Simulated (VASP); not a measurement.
# Sn (Fd-3m) in VASP: single point with r2SCAN

Aim: the single point of Sn with r2SCAN.

All numbers are computed with VASP 6.6.1; they aren't measurements. Logs are shortened: lines on timing, memory, paths and dates and some standing lists are left out, and cuts for length are marked.

## Step 1: The cell of the first run

Symmetry: Fd-3m, No. 227, cubic system. Conventional cell: a = 6.540 Å, b = 6.540 Å, c = 6.540 Å, α = 90.00°, β = 90.00°, γ = 90.00°. Within 3.7 Å of Sn (site symmetry -43m) lie 4 Sn at 2.83 Å.

This isn't the form of Sn at room conditions, which is tetragonal (white tin).

## Step 2: Single point, r2SCAN

POSCAR reads:

```
Sn
1.0
    0.0000000000      3.2702054692      3.2702054692
    3.2702054692      0.0000000000      3.2702054692
    3.2702054692      3.2702054692      0.0000000000
Sn
2
Direct
    0.0000000000      0.0000000000      0.0000000000
    0.2500000000      0.2500000000      0.2500000000
```

INCAR.step1 reads:

```
ALGO = Normal
EDIFF = 1E-5
ENCUT = 550
GGA = PE
GGA_COMPAT = False
ISMEAR = 0
LASPH = True
LCHARG = False
LREAL = False
LWAVE = True
NBANDS = 21
NELM = 120
PREC = Accurate
SIGMA = 0.1
```

INCAR.step2 reads:

```
ALGO = Normal
EDIFF = 1E-6
ENCUT = 550
GGA_COMPAT = False
ISIF = 2
ISMEAR = 0
ISTART = 1
LASPH = True
LCHARG = False
LMIXTAU = True
LREAL = False
LWAVE = False
METAGGA = R2SCAN
NBANDS = 21
NELM = 120
PREC = Accurate
SIGMA = 0.1
```

KPOINTS reads:

```
k-points
0
Gamma
  12 12 12
```

Potentials or basis: VASP PAW PBE potentials, release 64 (Sn_d).

The run is started by

```sh
cat potpaw_PBE.64/Sn_d/POTCAR > POTCAR
cp INCAR.step1 INCAR
mpirun -np 1 vasp_std > vasp.out
cp INCAR.step2 INCAR
mpirun -np 1 vasp_std > vasp.out
```

OUTCAR:

```text
EDIFF = 1E-6
   ENCUT = 550
   ISIF = 2
   ISMEAR = 0
   ISTART = 1
   LASPH = True
   LREAL = False
   METAGGA = R2SCAN
   NELM = 120
   PREC = Accurate

 ion  position               nearest neighbor table
   1  0.000  0.000  0.000-   2 2.83   2 2.83   2 2.83   2 2.83
   2  0.250  0.250  0.250-   1 2.83   1 2.83   1 2.83   1 2.83

  LATTYP: Found a face centered cubic cell.
 ALAT       =     6.5404109384

  Lattice vectors:

 A1 = (   0.0000000000,   3.2702054692,   3.2702054692)
 A2 = (   3.2702054692,   0.0000000000,   3.2702054692)
 A3 = (   3.2702054692,   3.2702054692,   0.0000000000)

Analysis of symmetry for initial positions (statically):
=====================================================================
 Subroutine PRICEL returns:
 Original cell was already a primitive cell.

 Routine SETGRP: Setting up the symmetry group for a
 face centered cubic supercell.

 Subroutine GETGRP returns: Found 48 space group operations
 (whereof 24 operations were pure point group operations)
 out of a pool of 48 trial point group operations.

The static configuration has the point symmetry T_d .
 The point group associated with its full space group is O_h .

Analysis of symmetry for dynamics (positions and initial velocities):
=====================================================================
 Subroutine PRICEL returns:
 Original cell was already a primitive cell.

 Routine SETGRP: Setting up the symmetry group for a
 face centered cubic supercell.

 Subroutine GETGRP returns: Found 48 space group operations
 (whereof 24 operations were pure point group operations)
 out of a pool of 48 trial point group operations.

The dynamic configuration has the point symmetry T_d .
 The point group associated with its full space group is O_h .

 Subroutine INISYM returns: Found 48 space group operations
 (whereof 24 operations are pure point group operations),
 and found     1 'primitive' translations

----------------------------------------------------------------------------------------

                                     Primitive cell

  volume of cell :      69.9447

  direct lattice vectors                    reciprocal lattice vectors
     0.000000000  3.270205469  3.270205469    -0.152895592  0.152895592  0.152895592
     3.270205469  0.000000000  3.270205469     0.152895592 -0.152895592  0.152895592
     3.270205469  3.270205469  0.000000000     0.152895592  0.152895592 -0.152895592

  length of vectors
     4.624768926  4.624768926  4.624768926     0.264822933  0.264822933  0.264822933

  position of ions in fractional coordinates (direct lattice)
     0.000000000  0.000000000  0.000000000
     0.250000000  0.250000000  0.250000000

  ion indices of the primitive-cell ions
   primitive index   ion index
                 1           1
                 2           2

----------------------------------------------------------------------------------------

 KPOINTS: k-points

Automatic generation of k-mesh.
 Grid dimensions read from file:
 generate k-points for:   12   12   12

 Generating k-lattice:

  Cartesian coordinates                     Fractional coordinates (reciprocal lattice)
    -0.012741299  0.012741299  0.012741299     0.083333333  0.000000000  0.000000000
     0.012741299 -0.012741299  0.012741299     0.000000000  0.083333333  0.000000000
     0.012741299  0.012741299 -0.012741299     0.000000000  0.000000000  0.083333333

  Length of vectors
     0.022068578  0.022068578  0.022068578

  Shift w.r.t. Gamma in fractional coordinates (k-lattice)
     0.000000000  0.000000000  0.000000000

 Subroutine IBZKPT returns following result:
 ===========================================

 Found     72 irreducible k-points:

 Following reciprocal coordinates:
            Coordinates               Weight
  0.000000  0.000000  0.000000      1.000000
  0.083333  0.000000  0.000000      8.000000
  0.166667  0.000000  0.000000      8.000000
  0.250000  0.000000  0.000000      8.000000
  0.333333  0.000000  0.000000      8.000000
  0.416667  0.000000  0.000000      8.000000
[... 16 lines left out ...]
  0.500000  0.166667  0.000000     24.000000
 -0.416667  0.166667  0.000000     24.000000
 [... further k-points ...]
   k-points           NKPTS =     72   k-points in BZ     NKDIM =     72   number of bands    NBANDS=     21
   number of dos      NEDOS =    301   number of ions     NIONS =      2
   total plane-waves  NPLWV =  46656
   dimension x,y,z NGX =    36 NGY =   36 NGZ =   36
   dimension x,y,z NGXF=    72 NGYF=   72 NGZF=   72
   ions per type =               2
   NGX,Y,Z   is equivalent  to a cutoff of  12.94, 12.94, 12.94 a.u.
   NGXF,Y,Z  is equivalent  to a cutoff of  25.88, 25.88, 25.88 a.u.
 SYSTEM =  unknown system
   PREC   = accura    normal or accurate (medium, high low for compatibility)
   ISTART =      1    job   : 0-new  1-cont  2-samecut
   ICHARG =      0    charge: 1-file 2-atom 10-const
   ISPIN  =      1    spin polarized calculation?
   LNONCOLLINEAR =      F non collinear calculations
   LSORBIT =      F    spin-orbit coupling
   LASPH  =      T    aspherical Exc in radial PAW
   ENCUT  =  550.0 eV  40.42 Ry    6.36 a.u.   8.84  8.84  8.84*2*pi/ulx,y,z
   NELM   =    120;   NELMIN=  2; NELMDL=  0     # of ELM steps
   EDIFF  = 0.1E-05   stopping-criterion for ELM
   LREAL  =      F    real-space projection
   EDIFFG = 0.1E-04   stopping-criterion for IOM
   NSW    =      0    number of steps for IOM
   IBRION =     -1    ionic relax: 0-MD 1-quasi-New 2-CG
   NFREE  =      0    steps in history (QN), initial steepest desc. (CG)
   ISIF   =      2    stress and relaxation
   ISYM   =      2    0-nonsym 1-usesym 2-fastsym
   POTIM  = 0.5000    time-step for ionic-motion
   TEBEG  =    0.0;   TEEND  =   0.0 temperature during run
   PSTRESS=    0.0 pullay stress
   NELECT =      28.0000    total number of electrons
   NUPDOWN=      -1.0000    fix difference up-down
   EMIN   =  10.00;   EMAX   =-10.00  energy-range for DOS
   EFERMI =   0.00;   METHOD = LEGACY
   ISMEAR =     0;   SIGMA  =   0.10  broadening in eV -4-tet -1-fermi 0-gaus
   EFERMI_NEDOS =   21; number of points for ismear=-14 and -15
   IALGO  =     38    algorithm
   IMIX   =      4    mixing-type and parameters
     AMIX     =   0.40;   BMIX     =  1.00
     AMIX_MAG =   1.60;   BMIX_MAG =  1.00
  volume/ion in A,a.u.               =      34.97       236.01
  Fermi-wavevector in a.u.,A,eV,Ry     =   1.206542  2.280034 19.806596  1.455744
  Thomas-Fermi vector in A             =   2.342206
   LORBIT       =      0    0 simple, 1 ext, 2 COOP (PROOUT), +10 PAW based schemes
   METAGGA = R2SCAN    functional components
   LHFCALC =     F    Hartree Fock is set to
   AEXX    =    0.0000 exact exchange contribution
   IVDW    =     0    specifies the selected vdW correction
   LEPSILON=     F    determine dielectric tensor
   LRPA    =     F    only Hartree local field effects (RPA)
 non-spin polarized calculation
 Gauss-broadening in eV      SIGMA  =   0.10
  energy-cutoff  :      550.00
  volume of cell :       69.94
 maximum number of plane-waves:      2085
   NGX = 17   NGY = 17   NGZ = 17

 number of electron      27.9999986 magnetization

 Free energy of the ion-electron system (eV)
  ---------------------------------------------------
  ext. energy  EPLUGINS =         0.00000000
  ---------------------------------------------------
  free energy    TOTEN  =       -49.49458782 eV

  energy without entropy =      -49.49427437  energy(sigma->0) =      -49.49443109

 E-fermi :   5.3419     XC(G=0):  -9.4817

 val. band max:        5.3367301510   @ k =   0.0000   0.0000   0.0000
 cond. band min:       5.4216246816   @ k =   0.5000   0.0000   0.0000
 fundamental gap:      0.0848945305
 Fermi energy:         5.3419169480

 k-point     1 :       0.0000    0.0000    0.0000
  band No.  band energies     occupation
      1     -17.0260      2.00000
      2     -17.0260      2.00000
      3     -17.0260      2.00000
      4     -16.9625      2.00000
      5     -16.9625      2.00000
      6     -16.6580      2.00000
[... 13 lines left out ...]
     20      13.5386      0.00000
     21      13.5386      0.00000

 k-point     2 :       0.0833    0.0000    0.0000
  band No.  band energies     occupation
      1     -17.0315      2.00000
      2     -17.0315      2.00000
      3     -17.0243      2.00000
      4     -16.9549      2.00000
      5     -16.9549      2.00000
      6     -16.6685      2.00000
[... 13 lines left out ...]
     20      12.9866      0.00000
     21      12.9866      0.00000

 k-point     3 :       0.1667    0.0000    0.0000
  band No.  band energies     occupation
      1     -17.0420      2.00000
      2     -17.0420      2.00000
      3     -17.0197      2.00000
      4     -16.9390      2.00000
      5     -16.9390      2.00000
      6     -16.6838      2.00000
[... 13 lines left out ...]
     20      12.5318      0.00000
     21      12.5318      0.00000

 k-point     4 :       0.2500    0.0000    0.0000
  band No.  band energies     occupation
      1     -17.0514      2.00000
      2     -17.0514      2.00000
      3     -17.0132      2.00000
      4     -16.9228      2.00000
      5     -16.9228      2.00000
      6     -16.6968      2.00000
[... 13 lines left out ...]
     20      12.4998      0.00000
     21      12.4998      0.00000

 k-point     5 :       0.3333    0.0000    0.0000
  band No.  band energies     occupation
      1     -17.0578      2.00000
      2     -17.0578      2.00000
      3     -17.0065      2.00000
      4     -16.9106      2.00000
      5     -16.9106      2.00000
      6     -16.7054      2.00000
[... 13 lines left out ...]
     20      12.9638      0.00000
     21      12.9638      0.00000
[... 382 lines left out ...]
     20      13.3802      0.00000
     21      13.9875      0.00000

 k-point    22 :       0.4167    0.1667    0.0000
  band No.  band energies     occupation
      1     -17.0789      2.00000
      2     -17.0626      2.00000
      3     -16.9888      2.00000
      4     -16.8961      2.00000
      5     -16.8684      2.00000
      6     -16.7729      2.00000
[... 13 lines left out ...]
     20      13.9465      0.00000
     21      14.5929      0.00000

 k-point    23 :       0.5000    0.1667    0.0000
  band No.  band energies     occupation
      1     -17.0851      2.00000
      2     -17.0675      2.00000
      3     -16.9735      2.00000
      4     -16.8834      2.00000
      5     -16.8725      2.00000
      6     -16.7639      2.00000
[... 13 lines left out ...]
     20      14.4084      0.00000
     21      14.6091      0.00000

 k-point    24 :      -0.4167    0.1667    0.0000
  band No.  band energies     occupation
      1     -17.0858      2.00000
      2     -17.0703      2.00000
      3     -16.9661      2.00000
      4     -16.8848      2.00000
      5     -16.8745      2.00000
      6     -16.7449      2.00000
[... 13 lines left out ...]
     20      13.4954      0.00000
     21      13.7813      0.00000

 [... further k-points ...]

------------------------ aborting loop because EDIFF is reached ----------------------------------------

  FORCE on cell =-STRESS in cart. coord.  units (eV):
  Direction    XX          YY          ZZ          XY          YZ          ZX
  --------------------------------------------------------------------------------------
  -------------------------------------------------------------------------------------
  Total        0.2106223      0.2106223      0.2106223     -0.0000000      0.0000000     -0.0000000
  in kB        4.8245823      4.8245823      4.8245823     -0.0000000      0.0000000     -0.0000000
  external PRESSURE =       4.8245823 kB  Pullay stress =       0.0000000 kB

 VOLUME and BASIS-vectors are now :
 -----------------------------------------------------------------------------
  energy-cutoff  :      550.00
  volume of cell :       69.94
      direct lattice vectors                 reciprocal lattice vectors
     0.000000000  3.270205469  3.270205469    -0.152895592  0.152895592  0.152895592
     3.270205469  0.000000000  3.270205469     0.152895592 -0.152895592  0.152895592
     3.270205469  3.270205469  0.000000000     0.152895592  0.152895592 -0.152895592

 POSITION                                       TOTAL-FORCE (eV/Angst)
 -----------------------------------------------------------------------------------
      0.00000      0.00000      0.00000        -0.000000     -0.000000     -0.000000
      1.63510      1.63510      1.63510         0.000000      0.000000      0.000000
 -----------------------------------------------------------------------------------
    total drift:                                0.000000      0.000000      0.000000

  FREE ENERGIE OF THE ION-ELECTRON SYSTEM (eV)
  ---------------------------------------------------
  free  energy   TOTEN  =       -49.4945878155 eV

  energy  without entropy=      -49.4942743663  energy(sigma->0) =      -49.49443109
```

Wall time 4.3 min (1 thread of Intel Xeon 8481C, shared host); peak memory 0.27 GiB.

What came out:

* Free energy: -49.4946 eV
* Pressure: 0.5 GPa
* Band gap on the k mesh: zero (filled and empty bands touch)

Caveat: the PAW data sets were made with another functional, which shifts forces and pressure a little; spin-orbit coupling is left out, which moves the levels of the heavy elements.

The gap in the log of VASP goes by the Fermi energy; the results here count the filled bands.